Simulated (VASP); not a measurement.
A run of VASP 6.6.1 is set up as follows.

Contents of INCAR:

```
  PREC = Accurate
  ENCUT = 520
  EDIFF = 1E-6
  ISMEAR = 0
  SIGMA = 0.15
  LREAL = False
  LASPH = True
  NELM = 100
  ALGO = Normal
  ISIF = 2
  LWAVE = False
  LCHARG = True
  LELF = True
  LVHAR = True
  NBANDS = 26
```

Contents of KPOINTS:

```
Automatic mesh
0
Gamma
  14 14 14
```

POSCAR

```
AlCu3
1.0
    0.0000000000      2.8108423153      2.8108423153
    2.8108423153      0.0000000000      2.8108423153
    2.8108423153      2.8108423153      0.0000000000
Al Cu
1 3
Direct
    0.0000000000      0.0000000000      0.0000000000
    0.5000000000      0.5000000000      0.5000000000
    0.2500000000      0.2500000000      0.2500000000
    0.7500000000      0.7500000000      0.7500000000
```

Potentials or basis: VASP PAW LDA potentials, release 64 (Al, Cu).

The run is started by

```bash
$ cat potpaw_LDA.64/Al/POTCAR potpaw_LDA.64/Cu/POTCAR > POTCAR
$ mpirun -np 1 vasp_std > vasp.out
```

(1) Estimate the band gap on the k mesh.

(2) Predict the pressure.

## Answers

(1) zero (bands 18 and 19 overlap by 6.13 eV).

(2) 8.3 GPa.

Caveat: the cell stands under pressure.

Cost: the LDA single point behind this (4 atoms in its input) needed 2.5 min of wall time on one MPI rank of AMD EPYC 7R13 (Zen 3). The host was shared with other jobs.
